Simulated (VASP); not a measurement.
Wanted: the native input for a VASP 6.6.1 run.

- Task: single point
- Functional: PBE
- Potentials or basis: VASP PAW PBE potentials, release 64 (B, N, Al, Ga_d, In_d)
- Cutoff: 520 eV
- k mesh: 5 × 5 × 3
- Occupations: gaussian, width 0.02 eV
- Spin: no spin polarisation
- Dipole correction: no
- Further INCAR settings: LREAL = Auto; ALGO = Normal; EDIFF = 1e-06; NBANDS = 76

The structure of Al3In3GaB3N10 lies in POSCAR:

```
Al3In3GaB3N10
1.0
    2.3250450000      2.5087400000      4.5439900000
   -2.1277130000     -2.3080450000      4.3449760000
    6.4071900000     -4.4453320000      2.2698930000
B N Al Ga In
3 10 3 1 3
Direct
    0.0976463078      0.0565176268      0.6018366556
    0.3429721697      0.3871488809      0.4222991835
    0.5830992742      0.5333168668      0.6005662829
    0.6209004663      0.7843974912      0.6045211606
    0.4738838535      0.3831116486      0.7613980856
    0.9683112499      0.9200002256      0.7744298892
    0.3667542238      0.9139783280      0.9792072722
    0.8110467017      0.9075217659      0.1878154895
    0.6029553437      0.3991487285      0.4375211710
    0.1334604047      0.9078042786      0.4543136941
    0.1589856020      0.3074227849      0.5821654238
    0.9245315291      0.3887083733      0.9714640663
    0.3040507732      0.3990951098      0.2495402976
    0.1087784804      0.5265762875      0.7609514906
    0.5975805252      0.0035981239      0.7758703028
    0.0194807007      0.0221906178      0.9756797390
    0.8074715685      0.9711311865      0.4156545861
    0.4043764838      0.9700073621      0.2248302696
    0.5230836521      0.4974471807      0.9881902035
    0.9188732674      0.4873485772      0.2231004812
```

One way to write it, as run:

INCAR

```
SYSTEM = Al3In3GaB3N10
PREC = Accurate
ENCUT = 520
EDIFF = 1E-6
ISMEAR = 0
SIGMA = 0.02
LREAL = Auto
LASPH = .True.
NELM = 100
ALGO = Normal
ISIF = 2
LWAVE = .False.
LCHARG = .False.
GGA = PE
NBANDS = 76
```

KPOINTS

```
Automatic mesh
0
Gamma
  5 5 3
  0 0 0
```

Potentials or basis: VASP PAW PBE potentials, release 64 (B, N, Al, Ga_d, In_d).

Launch:

```sh
$ cat potpaw_PBE.64/B/POTCAR potpaw_PBE.64/N/POTCAR potpaw_PBE.64/Al/POTCAR potpaw_PBE.64/Ga_d/POTCAR potpaw_PBE.64/In_d/POTCAR > POTCAR
$ mpirun -np 1 vasp_std > vasp.out
```

Results of the run:

```json
{
 "Pressure": "0.0 GPa",
 "Largest force": "0.041 eV/Å",
 "Band gap on the k mesh": "1.42 eV (least direct gap 1.48 eV)"
}
```

Caveat: spin-orbit coupling is left out, which moves the levels of the heavy elements.

Wall time 30 min on 1 thread of AMD EPYC (Zen 3) (shared host), peak memory 0.54 GiB.
